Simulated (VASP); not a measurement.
## W4N: single point with PBE

W4N:

```
W N
1.0
     4.49263    0.00000    0.00000
     0.00000    4.49263    0.00000
     0.00000    0.00000    4.67682
W N
4 1
Cartesian
  0.0000 0.0000 0.0000
  0.0000 2.2463 3.9076
  2.2463 0.0000 0.7692
  2.2463 2.2463 0.0000
  2.2463 2.2463 2.3384
```

The cell was generated, and may not be a known phase.

```yaml
Program: VASP 6.6.1
Task: single point
Functional: PBE
Potentials_or_basis: VASP PAW PBE potentials, release 64 (W_sv, N)
Cutoff: 600 eV
k_mesh: 4 × 4 × 4
Occupations: gaussian, width 0.1 eV
Spin: collinear spin, zero start
Starting_moments: "[0.0, 0.0, 0.0, 0.0, 0.0] μB"
Dipole_correction: no
Further_INCAR_settings: ALGO = Normal; EDIFF = 1e-06; NBANDS = 42
```

```json
{
 "Pressure": "21.3 GPa",
 "Largest force": "5.310 eV/Å",
 "Net moment": "0.00 μB per cell",
 "Valence electrons inside the program's atomic spheres": "W 12.50, 12.44, 12.47 (each value once); N 3.44"
}
```

Forces in eV/Å, atoms in the order of the input:
```
W    0.000  0.000  0.000
W    0.000  0.000 -5.310
W    0.000  0.000  5.310
W    0.000  0.000  0.000
N    0.000  0.000  0.000
```

Stress tensor (GPa, compression positive):
```
 37.38   0.00   0.00
  0.00  37.38   0.00
  0.00   0.00 -10.88
```

Levels at points of the mesh, in eV from the Fermi level:
Spin up:
```csv
k point,band 28,band 29,band 30,band 31,band 32,band 33,band 34,band 35
"(0.00, 0.00, 0.00)",-0.49,-0.40,-0.36,-0.36,-0.07,0.57,1.38,1.38
"(0.50, 0.00, 0.00)",-2.09,-0.37,-0.29,-0.23,-0.21,0.75,1.18,1.87
"(0.50, 0.50, 0.00)",-2.11,-1.50,-0.40,-0.40,1.10,1.69,1.69,2.64
"(0.00, 0.00, 0.50)",-1.01,0.30,0.37,0.74,0.90,0.90,1.10,1.38
"(0.50, 0.00, 0.50)",-1.10,-0.48,-0.40,0.05,0.52,0.87,1.06,2.03
"(0.50, 0.50, 0.50)",-1.97,-0.95,-0.95,-0.50,1.54,2.01,2.17,2.17
```
Spin down:
```
           k point  band 29  band 30  band 31  band 32  band 33  band 34
(0.00, 0.00, 0.00)    -0.40    -0.36    -0.36    -0.07     0.57     1.38
(0.50, 0.00, 0.00)    -0.37    -0.29    -0.23    -0.21     0.75     1.18
(0.50, 0.50, 0.00)    -1.50    -0.40    -0.40     1.10     1.69     1.69
(0.00, 0.00, 0.50)     0.30     0.37     0.74     0.90     0.90     1.10
(0.50, 0.00, 0.50)    -0.48    -0.40     0.05     0.52     0.87     1.06
(0.50, 0.50, 0.50)    -0.95    -0.95    -0.50     1.54     2.01     2.17
```

Run time: 3.2 min on 1 thread of Intel(R) Xeon(R) Processor (Emerald Rapids), on a shared host, peak memory 0.33 GiB.

Caveat: the stress differs along the axes, from -11 to 37 GPa; no moment was typed at the start, so none could form; spin-orbit coupling is left out, which moves the levels of the heavy elements; forces of over 1 eV/Å act on the atoms, so gaps and moduli don't describe the material at rest.
